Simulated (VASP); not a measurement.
A run of VASP 6.6.1 is set up as follows.

The input INCAR:

```
SYSTEM = ZnCd2S3
  PREC = Accurate
  ENCUT = 520
  EDIFF = 1E-6
  ISMEAR = 0
  SIGMA = 0.1
  LREAL = .FALSE.
  LASPH = .TRUE.
  NELM = 80
  ALGO = Normal
  ISIF = 2
  LWAVE = .FALSE.
  LCHARG = .FALSE.
  GGA = PE
  NBANDS = 36
```

Contents of KPOINTS:

```
regular mesh
0
G
  8 8 8
  0 0 0
```

File POSCAR:

```
ZnCd2S3
1.0
    4.7656030311      0.0000000000      0.0000000000
    0.0000000000      4.7656030311      0.0000000000
    0.0000000000      0.0000000000      6.1982771738
Zn Cd S
1 2 3
Direct
    0.5000000000      0.5000000000      0.5000000000
    0.0000000000      0.5000000000      0.0000000000
    0.5000000000      0.0000000000      0.0000000000
    0.0000000000      0.5000000000      0.5000000000
    0.5000000000      0.0000000000      0.5000000000
    0.0000000000      0.0000000000      0.5000000000
```

Potentials or basis: VASP PAW PBE potentials, release 64 (Zn, Cd, S).

Launch:

```console
$ cat potpaw_PBE.64/Zn/POTCAR potpaw_PBE.64/Cd/POTCAR potpaw_PBE.64/S/POTCAR > POTCAR
$ mpirun -np 1 vasp_std > vasp.out
```

Estimate the band gap on the k mesh.

zero (bands 27 and 28 overlap by 2.38 eV).

Estimate the pressure.

0.0 GPa.

Stress tensor (GPa, compression positive):
```
-0.02  0.00  0.00
 0.00 -0.02  0.00
 0.00  0.00  0.13
```

Cost: the PBE single point behind this (6 atoms in its input) needed 2.6 min of wall time on one MPI rank of AMD EPYC 9R45 (Zen 5). The host was shared with other jobs.
